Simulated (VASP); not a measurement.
# MgZn2O3 (P-3m1) in VASP: a series of runs, part 2 of 2

VASP 6.6.1. Earlier steps stand in the parts before.

## (3) Single point, LDA

This run uses another cell than the first one, of 9.23 Å³/atom.

File INCAR:

```
SYSTEM = MgZn2O3
  ALGO = Normal
  EDIFF = 1E-6
  ENCUT = 840
  GGA = CA
  GGA_COMPAT = .False.
  ISIF = 2
  ISMEAR = -1
  LASPH = .True.
  LCHARG = .True.
  LELF = .True.
  LREAL = .False.
  LVHAR = .True.
  LWAVE = .False.
  NBANDS = 35
  NELM = 120
  PREC = Accurate
  SIGMA = 0.02
```

File KPOINTS:

```
k-points
0
Gamma
  12 12 4
  0 0 0
```

File POSCAR:

```
MgZn2O3
1.0
    2.9716837034      0.0000000000      0.0000000000
   -1.4858418517      2.5735535792      0.0000000000
    0.0000000000      0.0000000000      7.2411663137
Mg Zn O
1 2 3
Direct
    0.0000000000      0.0000000000      0.0000000000
    0.3333333333      0.6666666667      0.6683977606
    0.6666666667      0.3333333333      0.3316022394
    0.3333333333      0.6666666667      0.1617480778
    0.6666666667      0.3333333333      0.8382519222
    0.0000000000      0.0000000000      0.5000000000
```

Potentials or basis: VASP PAW LDA potentials, release 64 (Mg_sv, Zn, O).

On the command line:

```console
cat potpaw_LDA.64/Mg_sv/POTCAR potpaw_LDA.64/Zn/POTCAR potpaw_LDA.64/O/POTCAR > POTCAR
mpirun -np 1 vasp_std > vasp.out
```

OUTCAR:

```text
SYSTEM = MgZn2O3
   EDIFF = 1E-6
   ENCUT = 840
   GGA = CA
   ISIF = 2
   ISMEAR = -1
   LASPH = .True.
   LREAL = .False.
   NELM = 120
   PREC = Accurate

 ion  position               nearest neighbor table
   1  0.000  0.000  0.000-   4 2.08   5 2.08   5 2.08   4 2.08   5 2.08   4 2.08
   2  0.333  0.667  0.668-   6 2.10   6 2.10   6 2.10   5 2.11   5 2.11   5 2.11   3 2.98   3 2.98
                             3 2.98
   3  0.667  0.333  0.332-   6 2.10   6 2.10   6 2.10   4 2.11   4 2.11   4 2.11   2 2.98   2 2.98
                             2 2.98
   4  0.333  0.667  0.162-   1 2.08   1 2.08   1 2.08   3 2.11   3 2.11   3 2.11
   5  0.667  0.333  0.838-   1 2.08   1 2.08   1 2.08   2 2.11   2 2.11   2 2.11
   6  0.000  0.000  0.500-   2 2.10   3 2.10   3 2.10   2 2.10   3 2.10   2 2.10

  LATTYP: Found a hexagonal cell.
 ALAT       =     2.9716837034
 C/A-ratio  =     2.4367217498

  Lattice vectors:

 A1 = (   2.9716837034,   0.0000000000,   0.0000000000)
 A2 = (  -1.4858418517,   2.5735535792,   0.0000000000)
 A3 = (   0.0000000000,   0.0000000000,   7.2411663137)

Analysis of symmetry for initial positions (statically):
=====================================================================
 Subroutine PRICEL returns:
 Original cell was already a primitive cell.

 Routine SETGRP: Setting up the symmetry group for a
 hexagonal supercell.

 Subroutine GETGRP returns: Found 12 space group operations
 (whereof 12 operations were pure point group operations)
 out of a pool of 24 trial point group operations.

The static configuration has the point symmetry D_3d.

Analysis of symmetry for dynamics (positions and initial velocities):
=====================================================================
 Subroutine PRICEL returns:
 Original cell was already a primitive cell.

 Routine SETGRP: Setting up the symmetry group for a
 hexagonal supercell.

 Subroutine GETGRP returns: Found 12 space group operations
 (whereof 12 operations were pure point group operations)
 out of a pool of 24 trial point group operations.

The dynamic configuration has the point symmetry D_3d.

 Subroutine INISYM returns: Found 12 space group operations
 (whereof 12 operations are pure point group operations),
 and found     1 'primitive' translations

----------------------------------------------------------------------------------------

                                     Primitive cell

  volume of cell :      55.3789

  direct lattice vectors                    reciprocal lattice vectors
     2.971683703  0.000000000  0.000000000     0.336509568  0.194283890  0.000000000
    -1.485841852  2.573553579  0.000000000     0.000000000  0.388567780  0.000000000
     0.000000000  0.000000000  7.241166314     0.000000000  0.000000000  0.138099300

  length of vectors
     2.971683703  2.971683703  7.241166314     0.388567780  0.388567780  0.138099300

  position of ions in fractional coordinates (direct lattice)
     0.000000000  0.000000000  0.000000000
     0.333333333  0.666666667  0.668397761
     0.666666667  0.333333333  0.331602239
     0.333333333  0.666666667  0.161748078
     0.666666667  0.333333333  0.838251922
     0.000000000  0.000000000  0.500000000
[... 35 lines left out ...]

 Following reciprocal coordinates:
            Coordinates               Weight
  0.000000  0.000000  0.000000      1.000000
  0.083333  0.000000  0.000000      6.000000
  0.166667  0.000000  0.000000      6.000000
  0.250000  0.000000  0.000000      6.000000
  0.333333  0.000000  0.000000      6.000000
  0.416667  0.000000  0.000000      6.000000
[... 16 lines left out ...]
  0.166667  0.000000  0.250000      6.000000
  0.000000  0.166667  0.250000      6.000000
 [... further k-points ...]
   k-points           NKPTS =     69   k-points in BZ     NKDIM =     69   number of bands    NBANDS=     35
   number of dos      NEDOS =    301   number of ions     NIONS =      6
   total plane-waves  NPLWV =  54880
   dimension x,y,z NGX =    28 NGY =   28 NGZ =   70
   dimension x,y,z NGXF=    56 NGYF=   56 NGZF=  140
   ions per type =               1   2   3
   NGX,Y,Z   is equivalent  to a cutoff of  15.66, 15.66, 16.07 a.u.
   NGXF,Y,Z  is equivalent  to a cutoff of  31.33, 31.33, 32.14 a.u.
 SYSTEM =  MgZn2O3
   PREC   = accura    normal or accurate (medium, high low for compatibility)
   ISTART =      0    job   : 0-new  1-cont  2-samecut
   ICHARG =      2    charge: 1-file 2-atom 10-const
   ISPIN  =      1    spin polarized calculation?
   LNONCOLLINEAR =      F non collinear calculations
   LSORBIT =      F    spin-orbit coupling
   LASPH  =      T    aspherical Exc in radial PAW
   ENCUT  =  840.0 eV  61.74 Ry    7.86 a.u.   7.02  7.02 17.11*2*pi/ulx,y,z
   NELM   =    120;   NELMIN=  2; NELMDL= -5     # of ELM steps
   EDIFF  = 0.1E-05   stopping-criterion for ELM
   LREAL  =      F    real-space projection
   EDIFFG = 0.1E-04   stopping-criterion for IOM
   NSW    =      0    number of steps for IOM
   IBRION =     -1    ionic relax: 0-MD 1-quasi-New 2-CG
   NFREE  =      0    steps in history (QN), initial steepest desc. (CG)
   ISIF   =      2    stress and relaxation
   ISYM   =      2    0-nonsym 1-usesym 2-fastsym
   POTIM  = 0.5000    time-step for ionic-motion
   TEBEG  =    0.0;   TEEND  =   0.0 temperature during run
   PSTRESS=    0.0 pullay stress
   NELECT =      52.0000    total number of electrons
   NUPDOWN=      -1.0000    fix difference up-down
   EMIN   =  10.00;   EMAX   =-10.00  energy-range for DOS
   EFERMI =   0.00;   METHOD = LEGACY
   ISMEAR =    -1;   SIGMA  =   0.02  broadening in eV -4-tet -1-fermi 0-gaus
   EFERMI_NEDOS =   21; number of points for ismear=-14 and -15
   IALGO  =     38    algorithm
   IMIX   =      4    mixing-type and parameters
     AMIX     =   0.40;   BMIX     =  1.00
     AMIX_MAG =   1.60;   BMIX_MAG =  1.00
  volume/ion in A,a.u.               =       9.23        62.29
  Fermi-wavevector in a.u.,A,eV,Ry     =   1.603102  3.029424 34.966105  2.569936
  Thomas-Fermi vector in A             =   2.699818
   LORBIT       =      0    0 simple, 1 ext, 2 COOP (PROOUT), +10 PAW based schemes
   GGA     = CA    functional components
   LHFCALC =     F    Hartree Fock is set to
   AEXX    =    0.0000 exact exchange contribution
   IVDW    =     0    specifies the selected vdW correction
   LEPSILON=     F    determine dielectric tensor
   LRPA    =     F    only Hartree local field effects (RPA)
 non-spin polarized calculation
  energy-cutoff  :      840.00
  volume of cell :       55.38
 maximum number of plane-waves:      3088
   NGX = 13   NGY = 13   NGZ = 35

 number of electron      52.0000002 magnetization

 Free energy of the ion-electron system (eV)
  ---------------------------------------------------
  ext. energy  EPLUGINS =         0.00000000
  ---------------------------------------------------
  free energy    TOTEN  =       -33.98878040 eV

  energy without entropy =      -33.98878040  energy(sigma->0) =      -33.98878040

 E-fermi :   3.6286     XC(G=0): -12.7584

 val. band max:        3.0287501672   @ k =   0.0000   0.0000   0.0000
 cond. band min:       5.1724610780   @ k =   0.0000   0.0000   0.0000
 fundamental gap:      2.1437109108
 Fermi energy:         3.6286157676

 k-point     1 :       0.0000    0.0000    0.0000
  band No.  band energies     occupation
      1     -69.0632      2.00000
      2     -36.5820      2.00000
      3     -36.5328      2.00000
      4     -36.5328      2.00000
      5     -15.3483      2.00000
      6     -14.2748      2.00000
[... 901 lines left out ...]
     34      16.8120      0.00000
     35      17.3002      0.00000

 [... further k-points ...]

------------------------ aborting loop because EDIFF is reached ----------------------------------------

  FORCE on cell =-STRESS in cart. coord.  units (eV):
  Direction    XX          YY          ZZ          XY          YZ          ZX
  --------------------------------------------------------------------------------------
  -------------------------------------------------------------------------------------
  Total        0.4043415      0.4043415      0.3958357      0.0000000      0.0000000      0.0000000
  in kB       11.6980811     11.6980811     11.4519957      0.0000000      0.0000000      0.0000000
  external PRESSURE =      11.6160526 kB  Pullay stress =       0.0000000 kB

 VOLUME and BASIS-vectors are now :
 -----------------------------------------------------------------------------
  energy-cutoff  :      840.00
  volume of cell :       55.38
      direct lattice vectors                 reciprocal lattice vectors
     2.971683703  0.000000000  0.000000000     0.336509568  0.194283890  0.000000000
    -1.485841852  2.573553579  0.000000000     0.000000000  0.388567780  0.000000000
     0.000000000  0.000000000  7.241166314     0.000000000  0.000000000  0.138099300

 POSITION                                       TOTAL-FORCE (eV/Angst)
 -----------------------------------------------------------------------------------
      0.00000      0.00000      0.00000         0.000000      0.000000      0.000000
     -0.00000      1.71570      4.83998        -0.000000      0.000000      0.004303
      1.48584      0.85785      2.40119         0.000000     -0.000000     -0.004303
     -0.00000      1.71570      1.17124         0.000000      0.000000     -0.023374
      1.48584      0.85785      6.06992        -0.000000     -0.000000      0.023374
      0.00000      0.00000      3.62058        -0.000000      0.000000      0.000000
 -----------------------------------------------------------------------------------
    total drift:                                0.000000     -0.000000      0.000000

  FREE ENERGIE OF THE ION-ELECTRON SYSTEM (eV)
  ---------------------------------------------------
  free  energy   TOTEN  =       -33.9887803975 eV

  energy  without entropy=      -33.9887803975  energy(sigma->0) =      -33.98878040
```

Run time: 3.7 min. Hardware: 1 thread of Intel Xeon Platinum 8259CL at 2.50GHz (Skylake/Cascade Lake), shared host; peak memory 0.35 GiB.

What came out:

```
Free energy            : -33.9888 eV
Pressure               : 1.2 GPa
Largest force          : 0.023 eV/Å
Band gap on the k mesh : 2.14 eV
```

Forces on the atoms (eV/Å):
```
Mg   0.000  0.000  0.000
Zn   0.000  0.000  0.004
Zn   0.000  0.000 -0.004
O    0.000  0.000 -0.023
O    0.000  0.000  0.023
O    0.000  0.000  0.000
```

Levels at points of the mesh, in eV from the valence-band top:
```
           k point  band 24  band 25  band 26  band 27  band 28  band 29
(0.00, 0.00, 0.00)    -1.02     0.00     0.00     2.14     5.74     5.81
(0.50, 0.00, 0.00)    -1.28    -0.73    -0.33     5.39     7.07     7.55
(0.00, 0.00, 0.50)    -0.64    -0.11    -0.11     3.46     4.40     6.11
(0.50, 0.00, 0.50)    -1.64    -0.16    -0.11     5.83     6.12     7.50
```
